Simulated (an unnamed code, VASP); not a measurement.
# P: VASP beside the unnamed code

The input INCAR:

```
SYSTEM = P
PREC = Accurate
ENCUT = 600
EDIFF = 1E-6
ISMEAR = 0
SIGMA = 0.1
LREAL = .FALSE.
LASPH = .TRUE.
NELM = 60
ALGO = Normal
ISIF = 3
LWAVE = .FALSE.
LCHARG = .FALSE.
IBRION = 2
NSW = 100
EDIFFG = -0.005
```

Contents of KPOINTS:

```
Automatic mesh
0
G
  10 10 10
  0 0 0
```

File POSCAR:

```
P
1.0
    4.2729048574      0.0000000000      0.0000000000
    0.0000000000      4.2729048574      0.0000000000
    0.0000000000      0.0000000000      4.3780000000
P
1
Direct
    0.0000000000      0.0000000000      0.0000000000
```

Input for the unnamed code:

```yaml
crystal:
  lattice:
    - [4.2729048574, 0.0, 0.0]
    - [0.0, 4.2729048574, 0.0]
    - [0.0, 0.0, 4.378]
  atoms:
    - { symbol: P, position: [0.0, 0.0, 0.0] }
basis:
  ecutwfc: 420
kpoints:
  mp_grid: { grid: [10, 10, 10] }
hamiltonian:
  xc: lda
scf:
  occupations: { method: gaussian, width: 0.1 }
output:
  forces: true
  stress: true
  eigenvalues: true
relax:
  adjacent_minimum: "off"
  f_tol: 0.005
  max_steps: 80
  cell: { stress_tol: 0.05 }
```

Alike in both runs: task relaxation of cell and atoms; functional LDA; k mesh 10 × 10 × 10; occupations gaussian, width 0.1 eV; no spin polarisation.

|  | VASP | unnamed code |
| --- | --- | --- |
| version | VASP 6.6.1 | unnamed code |
| potentials or method | VASP PAW LDA potentials, release 64 (P), cutoff 600 eV | scalar-relativistic, plane waves, PAW |
| valence electrons in the cell | 5 | 5 |

|  | VASP | unnamed code | unnamed code less VASP |
| --- | --- | --- | --- |
| gap on the k mesh at the Fermi level, each at its own relaxed structure (eV) | none | none | - |
| relaxed volume (Å³/atom) | 13.99 | 14.01 | +0.015 |
| relaxed cell length with the largest relative difference (Å) | 2.410 | 2.411 | +0.0010 |

LDA's correlation is that of Perdew and Zunger in VASP and of Perdew and Wang (1992) in the unnamed code. A gap of «none» marks a metal or a gap that the smearing closes.

Noted on VASP's run: the volume moved by over 15 %.

Cost of the runs:

|  | VASP | unnamed code |
| --- | --- | --- |
| wall time | not given | 60 s |
| run on | 1 core | 1 thread |
| processor | Intel Xeon Platinum 8488C (Sapphire Rapids) | Arm Neoverse V2 |
| launch command | `mpirun -np 1 vasp_std > vasp.out` | `dft run input.yaml --threads 1 --pin off --max-ram 3072MiB --backend cpu --events-out ev --progress --plain --runs-dir out` |

Each run was timed once on a host shared with other jobs, which can slow it. The unnamed code's time covers its whole relaxation, of 15 steps. The unnamed code was a development build. These times show the scale of the cost.
